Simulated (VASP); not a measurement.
# MgH12Cl2O6 in VASP: further runs

Runs on MgH12Cl2O6. Level: PBEsol. Tasks: single point.

Everything below comes from runs of VASP 6.6.1. Logs are shortened: lines on timing, memory, paths and dates and some standing lists are left out, and cuts for length are marked.

## (1) The cell of the first run

The cell holds a disordered packing, 21 atoms: a = 6.266 Å, b = 6.266 Å, c = 6.266 Å, α = 90.00°, β = 90.00°, γ = 90.00°.

## (2) Single point, PBEsol

Contents of INCAR:

```
PREC     = Accurate       # precision mode
ENCUT    = 520            # plane-wave cutoff, eV
EDIFF    = 1E-6           # SCF threshold, eV
ISMEAR   = -1             # smearing method
SIGMA    = 0.02           # smearing width, eV
LREAL    = False          # projectors in reciprocal space
LASPH    = True           # aspherical terms in the spheres
NELM     = 120            # most SCF steps
ALGO     = Normal         # electronic algorithm
ISIF     = 2              # what is computed and relaxed
LWAVE    = False          # write WAVECAR
LCHARG   = False          # write CHGCAR
GGA      = PS             # functional
NBANDS   = 48             # bands
GGA_COMPAT= False
```

Contents of KPOINTS:

```
regular mesh
0
Gamma
  1 1 1
```

Contents of POSCAR:

```
MgH12Cl2O6
1.0
    6.2658270000      0.0000000000      0.0000000000
    0.0000000000      6.2658270000      0.0000000000
    0.0000000000      0.0000000000      6.2658270000
O H Mg Cl
6 12 1 2
Direct
    0.4842616944      1.1468398346      1.1414454947
    0.1376354630      0.4486877790      1.0254352698
    0.7056690202      0.6040862603      0.3062484808
    0.9130957494      0.1655647371      0.2986357587
    0.5280069175     -0.0003989896      0.5292198460
    0.0779466142      0.7932711835      0.3366834099
    0.5868818274      1.1323006524      1.0067785146
    0.5348535796      1.0139603280      1.2148755464
    0.2001970370      0.3636391493      0.9170856457
    0.0555553162      0.5325394397      0.9223363492
    0.8515875079      0.6497306740      0.3444716875
    0.5980535371      0.7110154813      0.3545421857
    0.9585007693      0.2233863144      0.1458546494
    0.9921595346      0.0379838128      0.3269480629
    0.3971383187      0.0275781633      0.6006868686
    0.6252486703     -0.0858785281      0.6412880534
    0.1466685882      0.7443390952      0.2053679427
    0.1653413029      0.7151968926      0.4451287915
    0.6240038226      0.3099191854      0.3566169318
    0.7898398727      0.7789075568      0.7914517908
    0.3163189791      0.4050702325      0.5606602289
```

Potentials or basis: VASP PAW PBE potentials, release 64 (O, H, Mg, Cl).

Started as:

```sh
$ cat potpaw_PBE.64/O/POTCAR potpaw_PBE.64/H/POTCAR potpaw_PBE.64/Mg/POTCAR potpaw_PBE.64/Cl/POTCAR > POTCAR
$ mpirun -np 1 vasp_gam > vasp.out
```

OUTCAR:

```text
PREC = Accurate
   ENCUT = 520
   EDIFF = 1E-6
   ISMEAR = -1
   LREAL = False
   LASPH = True
   NELM = 120
   ISIF = 2
   GGA = PS

 ion  position               nearest neighbor table
   1  0.484  0.147  0.141-   8 1.00   7 1.06  19 1.90
   2  0.138  0.449  0.025-   9 0.95  10 0.98
   3  0.706  0.604  0.306-  11 0.99  12 1.00  19 1.94
   4  0.913  0.166  0.299-  14 0.96  13 1.06  19 2.06
   5  0.528  1.000  0.529-  15 0.95  16 1.07  19 2.30
   6  0.078  0.793  0.337-  17 0.98  18 1.00
   7  0.587  0.132  0.007-   1 1.06
   8  0.535  0.014  0.215-   1 1.00  19 2.13
   9  0.200  0.364  0.917-   2 0.95
  10  0.056  0.533  0.922-   2 0.98
  11  0.852  0.650  0.344-   3 0.99
  12  0.598  0.711  0.355-   3 1.00
  13  0.959  0.223  0.146-   4 1.06
  14  0.992  0.038  0.327-   4 0.96
  15  0.397  0.028  0.601-   5 0.95
  16  0.625  0.914  0.641-   5 1.07  20 1.63
  17  0.147  0.744  0.205-   6 0.98
  18  0.165  0.715  0.445-   6 1.00
  19  0.624  0.310  0.357-   1 1.90   3 1.94   4 2.06   8 2.13   5 2.30  21 2.39
  20  0.790  0.779  0.791-  16 1.63
  21  0.316  0.405  0.561-  19 2.39

  LATTYP: Found a simple cubic cell.
 ALAT       =     6.2658270000

  Lattice vectors:

 A1 = (   6.2658270000,   0.0000000000,   0.0000000000)
 A2 = (   0.0000000000,   6.2658270000,   0.0000000000)
 A3 = (   0.0000000000,   0.0000000000,   6.2658270000)

Analysis of symmetry for initial positions (statically):
=====================================================================
 Subroutine PRICEL returns:
 Original cell was already a primitive cell.

 Routine SETGRP: Setting up the symmetry group for a
 simple cubic supercell.

 Subroutine GETGRP returns: Found  1 space group operations
 (whereof  1 operations were pure point group operations)
 out of a pool of 48 trial point group operations.

The static configuration has the point symmetry C_1 .

Analysis of symmetry for dynamics (positions and initial velocities):
=====================================================================
 Subroutine PRICEL returns:
 Original cell was already a primitive cell.

 Routine SETGRP: Setting up the symmetry group for a
 simple cubic supercell.

 Subroutine GETGRP returns: Found  1 space group operations
 (whereof  1 operations were pure point group operations)
 out of a pool of 48 trial point group operations.

The dynamic configuration has the point symmetry C_1 .

[... 114 lines left out ...]
   EDIFFG = 0.1E-04   stopping-criterion for IOM
   NSW    =      0    number of steps for IOM
   IBRION =     -1    ionic relax: 0-MD 1-quasi-New 2-CG
   NFREE  =      0    steps in history (QN), initial steepest desc. (CG)
   ISIF   =      2    stress and relaxation
   ISYM   =      2    0-nonsym 1-usesym 2-fastsym
   POTIM  = 0.5000    time-step for ionic-motion
   TEBEG  =    0.0;   TEEND  =   0.0 temperature during run
   PSTRESS=    0.0 pullay stress
   NELECT =      64.0000    total number of electrons
   NUPDOWN=      -1.0000    fix difference up-down
   EMIN   =  10.00;   EMAX   =-10.00  energy-range for DOS
   EFERMI =   0.00;   METHOD = LEGACY
   ISMEAR =    -1;   SIGMA  =   0.02  broadening in eV -4-tet -1-fermi 0-gaus
   EFERMI_NEDOS =   21; number of points for ismear=-14 and -15
   IALGO  =     38    algorithm
   IMIX   =      4    mixing-type and parameters
     AMIX     =   0.40;   BMIX     =  1.00
     AMIX_MAG =   1.60;   BMIX_MAG =  1.00
  volume/ion in A,a.u.               =      11.71        79.05
  Fermi-wavevector in a.u.,A,eV,Ry     =   1.045097  1.974946 14.860648  1.092227
  Thomas-Fermi vector in A             =   2.179878
   LORBIT       =      0    0 simple, 1 ext, 2 COOP (PROOUT), +10 PAW based schemes
   GGA     = PS    functional components
   LHFCALC =     F    Hartree Fock is set to
   AEXX    =    0.0000 exact exchange contribution
   IVDW    =     0    specifies the selected vdW correction
   LEPSILON=     F    determine dielectric tensor
   LRPA    =     F    only Hartree local field effects (RPA)
 non-spin polarized calculation
  energy-cutoff  :      520.00
  volume of cell :      246.00
 maximum number of plane-waves:      3310
 NGX is ok and might be reduce to    48

 number of electron      64.0000002 magnetization

 Free energy of the ion-electron system (eV)
  ---------------------------------------------------
  ext. energy  EPLUGINS =         0.00000000
  ---------------------------------------------------
  free energy    TOTEN  =       -98.55604730 eV

  energy without entropy =      -98.55604730  energy(sigma->0) =      -98.55604730

 E-fermi :  -1.3126     XC(G=0):  -7.3817

 val. band max:       -1.8361917280   @ k =   0.0000   0.0000   0.0000
 cond. band min:       1.8174460155   @ k =   0.0000   0.0000   0.0000
 fundamental gap:      3.6536377435
 Fermi energy:        -1.3125500059

 k-point     1 :       0.0000    0.0000    0.0000
  band No.  band energies     occupation
      1     -22.2079      2.00000
      2     -21.9717      2.00000
      3     -21.4343      2.00000
      4     -21.3515      2.00000
      5     -20.9233      2.00000
      6     -20.8371      2.00000
[... 36 lines left out ...]
     43       7.7257      0.00000
     44       8.0437      0.00000
 [bands above 44 left out]

------------------------ aborting loop because EDIFF is reached ----------------------------------------

  FORCE on cell =-STRESS in cart. coord.  units (eV):
  Direction    XX          YY          ZZ          XY          YZ          ZX
  --------------------------------------------------------------------------------------
  -------------------------------------------------------------------------------------
  Total        2.7605327      2.6752816      0.6856655     -0.5105418      1.6300084      3.3048812
  in kB       17.9791138     17.4238805      4.4656809     -3.3251153     10.6161053     21.5244091
  external PRESSURE =      13.2895584 kB  Pullay stress =       0.0000000 kB

 VOLUME and BASIS-vectors are now :
 -----------------------------------------------------------------------------
  energy-cutoff  :      520.00
  volume of cell :      246.00
      direct lattice vectors                 reciprocal lattice vectors
     6.265827000  0.000000000  0.000000000     0.159595852  0.000000000  0.000000000
     0.000000000  6.265827000  0.000000000     0.000000000  0.159595852  0.000000000
     0.000000000  0.000000000  6.265827000     0.000000000  0.000000000  0.159595852

 POSITION                                       TOTAL-FORCE (eV/Angst)
 -----------------------------------------------------------------------------------
      3.03430      0.92007      0.88627         2.130212     -1.481695     -3.420799
      0.86240      2.81140      0.15937        -1.311727      0.636569      0.614619
      4.42160      3.78510      1.91890        -1.260732     -0.283287     -0.169499
      5.72130      1.03740      1.87120        -1.270708      3.052847     -2.743014
      3.30840      6.26333      3.31600         1.612004     -0.468877     -1.061901
      0.48840      4.97050      2.10960         0.723937     -0.512272      0.438594
[... 13 lines left out ...]
      4.94900      4.88050      4.95910         0.796548     -0.227824      0.945221
      1.98200      2.53810      3.51300        -0.164221      0.518375      0.160108
 -----------------------------------------------------------------------------------
    total drift:                                0.000012     -0.000202     -0.000431

  FREE ENERGIE OF THE ION-ELECTRON SYSTEM (eV)
  ---------------------------------------------------
  free  energy   TOTEN  =       -98.5560473032 eV

  energy  without entropy=      -98.5560473032  energy(sigma->0) =      -98.55604730
```

It used 42 s of CPU time on 1 thread of Intel(R) Xeon(R) Processor (Emerald Rapids), with other jobs on the host.

Results:

- Free energy: -98.5560 eV
- Pressure: 1.3 GPa
- Largest force: 4.296 eV/Å

Forces on the atoms (eV/Å):
```
O    2.130 -1.482 -3.421
O   -1.312  0.637  0.615
O   -1.261 -0.283 -0.169
O   -1.271  3.053 -2.743
O    1.612 -0.469 -1.062
O    0.724 -0.512  0.439
H   -1.833  0.280  1.741
H   -0.753  0.240  0.066
H    1.598 -1.339 -1.021
H   -0.828  0.891  0.136
H    0.449  0.822 -0.025
H    0.857 -0.410  0.234
H    0.118 -0.490  2.461
H    0.869 -1.644  0.368
H   -1.366  0.457  0.423
H   -0.162  0.263 -0.547
H   -0.151 -0.166 -0.405
H   -0.269  0.018  0.098
Mg   0.214 -0.155  1.707
Cl   0.797 -0.228  0.945
Cl  -0.164  0.518  0.160
```

Caveat: the k points lie up to 1.00 Å⁻¹ apart, too coarse for converged energies, forces and pressures; the PAW data sets were made with another functional, which shifts forces and pressure a little.

## (3) Single point, PBEsol

Contents of INCAR:

```
SYSTEM = MgH12Cl2O6
PREC = Accurate ; ENCUT = 520
EDIFF = 1E-6 ; ISMEAR = -1
SIGMA = 0.02 ; LREAL = .False.
LASPH = .True. ; NELM = 120
ALGO = Normal ; ISIF = 2
LWAVE = .False. ; LCHARG = .False.
GGA = PS ; NBANDS = 48
GGA_COMPAT = .False.
```

Contents of KPOINTS:

```
regular mesh
0
Gamma
  1 1 1
  0 0 0
```

Contents of POSCAR:

```
MgH12Cl2O6
1.0
    6.2658270000      0.0000000000      0.0000000000
    0.0000000000      6.2658270000      0.0000000000
    0.0000000000      0.0000000000      6.2658270000
O H Mg Cl
6 12 1 2
Direct
    0.4974602714      1.1911436431      1.0794584657
    0.0422609817      0.4709833195      1.0183651735
    0.6750585358      0.5988834355      0.3309379592
    0.9150906975      0.1971966350      0.2865703123
    0.5574523523      0.0040537346      0.4901827005
    0.0828940856      0.8097414755      0.3339064420
    0.4195455763      1.2477522919      0.9476482514
    0.6203809968      1.0912685588      1.0271429454
    0.1477219208      0.4505869696      0.9155216063
   -0.0677643989      0.5729331499      0.9620916760
    0.7930956281      0.7016791239      0.3239636204
    0.5872329383      0.6800698455      0.4332708196
    0.9463555250      0.2761646627      0.1484560617
    0.9683318738      0.0525708737      0.2649769935
    0.3974255912     -0.0430430013      0.4608170637
    0.6268925076     -0.0706211646      0.6306110909
    0.0935870077      0.7128508336      0.2061499623
    0.0656577336      0.7079672005      0.4530766649
    0.6282171531      0.2854850605      0.3781464123
    0.7780616988      0.8050812766      0.8215834877
    0.3123929212      0.4086132605      0.6148908995
```

Potentials or basis: VASP PAW PBE potentials, release 64 (O, H, Mg, Cl).

Started as:

```sh
$ cat potpaw_PBE.64/O/POTCAR potpaw_PBE.64/H/POTCAR potpaw_PBE.64/Mg/POTCAR potpaw_PBE.64/Cl/POTCAR > POTCAR
$ mpirun -np 1 vasp_gam > vasp.out
```

Wall time 26 s (1 thread of Intel Xeon 8481C, shared host); peak memory 0.3 GiB.

The run converged. Its results:

- Free energy: -99.5808 eV
- Pressure: -0.8 GPa
- Largest force: 3.503 eV/Å

Forces on the atoms (eV/Å):
```
O    1.062 -0.646 -1.219
O   -2.281  0.718  2.559
O   -0.303  0.171  0.542
O   -0.529  0.542 -0.668
O   -2.298 -1.622  0.128
O   -0.192 -0.755 -0.561
H    1.006 -0.437  0.948
H   -1.777  0.982  0.127
H    1.915 -0.200 -2.459
H    0.212 -0.181 -0.510
H    0.621 -0.114 -0.483
H   -0.394 -0.343 -0.083
H    0.530  0.373  0.482
H    0.222 -0.716  0.574
H    2.489  0.792  0.748
H   -0.671  0.443 -0.878
H    0.320  0.132  0.432
H    0.398  0.192  0.155
Mg  -0.791  0.223 -0.278
Cl   0.126  0.312  0.434
Cl   0.335  0.134  0.008
```

Stress tensor (GPa, compression positive):
```
-1.37  0.06 -1.94
 0.06  0.22 -0.85
-1.94 -0.85 -1.10
```

Levels at points of the mesh, in eV from the Fermi level:
| k point | band 29 | band 30 | band 31 | band 32 | band 33 | band 34 | band 35 | band 36 |
| --- | --- | --- | --- | --- | --- | --- | --- | --- |
| (0.00, 0.00, 0.00) | -1.12 | -1.00 | -0.82 | -0.56 | 3.66 | 6.46 | 6.69 | 7.33 |

Caveat: the k points lie up to 1.00 Å⁻¹ apart, too coarse for converged energies, forces and pressures; the PAW data sets were made with another functional, which shifts forces and pressure a little.
